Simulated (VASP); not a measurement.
# PbS (Galena) (Fm-3m) in VASP: notebook, part 2 of 2

VASP 6.6.1. Earlier steps stand in the parts before.

## (4) Single point, PBEsol

The input, INCAR:

```
SYSTEM = PbS
  ALGO = Normal
  EDIFF = 1E-6
  ENCUT = 500
  GGA = PS
  GGA_COMPAT = .False.
  ISIF = 2
  ISMEAR = 0
  LASPH = .True.
  LCHARG = .False.
  LREAL = .False.
  LWAVE = .False.
  NBANDS = 17
  NELM = 120
  PREC = Accurate
  SIGMA = 0.01
```

The input, KPOINTS:

```
k-points
0
Gamma
  4 4 4
  0 0 0
```

The input, POSCAR:

```
PbS
1.0
    0.0000000000      2.9705683225      2.9705683225
    2.9705683225      0.0000000000      2.9705683225
    2.9705683225      2.9705683225      0.0000000000
Pb S
1 1
Direct
    0.0000000000      0.0000000000      0.0000000000
    0.5000000000      0.5000000000      0.5000000000
```

Potentials or basis: VASP PAW PBE potentials, release 64 (Pb_d, S).

The run is started by

```
$ cat potpaw_PBE.64/Pb_d/POTCAR potpaw_PBE.64/S/POTCAR > POTCAR
$ mpirun -np 1 vasp_std > vasp.out
```

OUTCAR:

```text
SYSTEM = PbS
   EDIFF = 1E-6
   ENCUT = 500
   GGA = PS
   ISIF = 2
   ISMEAR = 0
   LASPH = .True.
   LREAL = .False.
   NELM = 120
   PREC = Accurate

 ion  position               nearest neighbor table
   1  0.000  0.000  0.000-   2 2.97   2 2.97   2 2.97   2 2.97   2 2.97   2 2.97
   2  0.500  0.500  0.500-   1 2.97   1 2.97   1 2.97   1 2.97   1 2.97   1 2.97

  LATTYP: Found a face centered cubic cell.
 ALAT       =     5.9411366450

  Lattice vectors:

 A1 = (   0.0000000000,   2.9705683225,   2.9705683225)
 A2 = (   2.9705683225,   0.0000000000,   2.9705683225)
 A3 = (   2.9705683225,   2.9705683225,   0.0000000000)

Analysis of symmetry for initial positions (statically):
=====================================================================
 Subroutine PRICEL returns:
 Original cell was already a primitive cell.

 Routine SETGRP: Setting up the symmetry group for a
 face centered cubic supercell.

 Subroutine GETGRP returns: Found 48 space group operations
 (whereof 48 operations were pure point group operations)
 out of a pool of 48 trial point group operations.

The static configuration has the point symmetry O_h .

Analysis of symmetry for dynamics (positions and initial velocities):
=====================================================================
 Subroutine PRICEL returns:
 Original cell was already a primitive cell.

 Routine SETGRP: Setting up the symmetry group for a
 face centered cubic supercell.

 Subroutine GETGRP returns: Found 48 space group operations
 (whereof 48 operations were pure point group operations)
 out of a pool of 48 trial point group operations.

The dynamic configuration has the point symmetry O_h .

 Subroutine INISYM returns: Found 48 space group operations
 (whereof 48 operations are pure point group operations),
 and found     1 'primitive' translations

----------------------------------------------------------------------------------------

[... 94 lines left out ...]
     AMIX     =   0.40;   BMIX     =  1.00
     AMIX_MAG =   1.60;   BMIX_MAG =  1.00
  volume/ion in A,a.u.               =      26.21       176.89
  Fermi-wavevector in a.u.,A,eV,Ry     =   1.187322  2.243714 19.180598  1.409734
  Thomas-Fermi vector in A             =   2.323476
   LORBIT       =      0    0 simple, 1 ext, 2 COOP (PROOUT), +10 PAW based schemes
   GGA     = PS    functional components
   LHFCALC =     F    Hartree Fock is set to
   AEXX    =    0.0000 exact exchange contribution
   IVDW    =     0    specifies the selected vdW correction
   LEPSILON=     F    determine dielectric tensor
   LRPA    =     F    only Hartree local field effects (RPA)
 non-spin polarized calculation
 Gauss-broadening in eV      SIGMA  =   0.01
  energy-cutoff  :      500.00
  volume of cell :       52.43
 maximum number of plane-waves:      1363
 NGX is ok and might be reduce to    32
   NGX = 15   NGY = 15   NGZ = 15

 number of electron      19.9999999 magnetization

 Free energy of the ion-electron system (eV)
  ---------------------------------------------------
  ext. energy  EPLUGINS =         0.00000000
  ---------------------------------------------------
  free energy    TOTEN  =        -9.44033678 eV

  energy without entropy =       -9.44033678  energy(sigma->0) =       -9.44033678

 E-fermi :   5.7046     XC(G=0):  -9.8661

 val. band max:        5.6165438396   @ k =   0.5000   0.0000   0.0000
 cond. band min:       5.8892836182   @ k =   0.5000   0.0000   0.0000
 fundamental gap:      0.2727397786
 Fermi energy:         5.7046006110

 k-point     1 :       0.0000    0.0000    0.0000
  band No.  band energies     occupation
      1     -11.1097      2.00000
      2     -11.1097      2.00000
      3     -11.1097      2.00000
      4     -11.0965      2.00000
      5     -11.0965      2.00000
      6      -7.9370      2.00000
[... 137 lines left out ...]
      4     -11.0931      2.00000
      5     -11.0481      2.00000
      6      -6.2071      2.00000
[... 9 lines left out ...]
     16      17.5597      0.00000
     17      17.8851      0.00000

------------------------ aborting loop because EDIFF is reached ----------------------------------------

  FORCE on cell =-STRESS in cart. coord.  units (eV):
  Direction    XX          YY          ZZ          XY          YZ          ZX
  --------------------------------------------------------------------------------------
  -------------------------------------------------------------------------------------
  Total       -0.3538502     -0.3538502     -0.3538502      0.0000000      0.0000000     -0.0000000
  in kB      -10.8138764    -10.8138764    -10.8138764      0.0000000      0.0000000     -0.0000000
  external PRESSURE =     -10.8138764 kB  Pullay stress =       0.0000000 kB

 VOLUME and BASIS-vectors are now :
 -----------------------------------------------------------------------------
  energy-cutoff  :      500.00
  volume of cell :       52.43
      direct lattice vectors                 reciprocal lattice vectors
     0.000000000  2.970568323  2.970568323    -0.168317960  0.168317960  0.168317960
     2.970568323  0.000000000  2.970568323     0.168317960 -0.168317960  0.168317960
     2.970568323  2.970568323  0.000000000     0.168317960  0.168317960 -0.168317960

 POSITION                                       TOTAL-FORCE (eV/Angst)
 -----------------------------------------------------------------------------------
      0.00000      0.00000      0.00000         0.000000      0.000000     -0.000000
      2.97057      2.97057      2.97057         0.000000      0.000000      0.000000
 -----------------------------------------------------------------------------------
    total drift:                                0.000000     -0.000000     -0.000000

  FREE ENERGIE OF THE ION-ELECTRON SYSTEM (eV)
  ---------------------------------------------------
  free  energy   TOTEN  =        -9.4403367812 eV

  energy  without entropy=       -9.4403367812  energy(sigma->0) =       -9.44033678
```

Wall time 12 s (1 thread of Intel Xeon 8259CL, shared host); peak memory 0.17 GiB.

What came out:

| Item | Value |
| --- | --- |
| Free energy | -9.4403 eV |
| Pressure | -1.1 GPa |
| Band gap on the k mesh | 0.27 eV, direct |

Caveat: the k points lie up to 0.46 Å⁻¹ apart; the PAW data sets were made with another functional, which shifts forces and pressure a little; spin-orbit coupling is left out, which moves the levels of the heavy elements.
